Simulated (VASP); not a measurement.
**MgAl12: single point with PBE**

System: MgAl12, a slab with vacuum.

```
CELL_PARAMETERS angstrom
5.71430 0.00000 0.00000
0.00000 5.71430 0.00000
0.00000 0.00000 19.67502
ATOMIC_POSITIONS crystal
Al 0.25000 0.25000 0.20330
Al 0.25000 0.75000 0.20330
Al 0.75000 0.25000 0.20330
Al 0.75000 0.75000 0.20330
Al 0.00000 0.00000 0.30928
Al 0.00000 0.50000 0.30928
Al 0.50000 0.00000 0.30928
Al 0.50000 0.50000 0.30928
Al 0.24451 0.24451 0.41406
Al 0.24451 0.75549 0.41406
Al 0.75549 0.24451 0.41406
Al 0.75549 0.75549 0.41406
Mg 0.50000 0.50000 0.51489
```

```yaml
Program: VASP 6.6.1
Task: single point
Functional: PBE
Potentials_or_basis: VASP PAW PBE potentials, release 64 (Al, Mg)
Cutoff: 520 eV
k_mesh: 5 × 5 × 1
Occupations: gaussian, width 0.1 eV
Spin: no spin polarisation
Dipole_correction: yes
Further_INCAR_settings: ALGO = Normal; EDIFF = 1e-06; NBANDS = 31
```

```
Largest force          : 0.208 eV/Å
Band gap on the k mesh : zero (bands 19 and 20 overlap by 0.74 eV)
```

Forces in eV/Å, atoms in the order of the input:
```
Al  -0.027 -0.027 -0.010
Al  -0.027  0.027 -0.010
Al   0.027 -0.027 -0.010
Al   0.027  0.027 -0.010
Al   0.000  0.000 -0.197
Al   0.000  0.000 -0.012
Al   0.000  0.000 -0.012
Al   0.000  0.000  0.208
Al  -0.010 -0.010  0.019
Al  -0.010  0.010  0.019
Al   0.010 -0.010  0.019
Al   0.010  0.010  0.019
Mg   0.000  0.000 -0.022
```

Levels at points of the mesh, in eV from the Fermi level:
```tsv
k point	band 16	band 17	band 18	band 19	band 20	band 21	band 22	band 23
(0.00, 0.00, 0.00)	-1.32	-0.96	-0.74	-0.60	-0.27	-0.27	-0.27	0.00
```

Run time: 6.8 min on 1 thread of Intel Xeon 8259CL, on a shared host, peak memory 0.58 GiB.
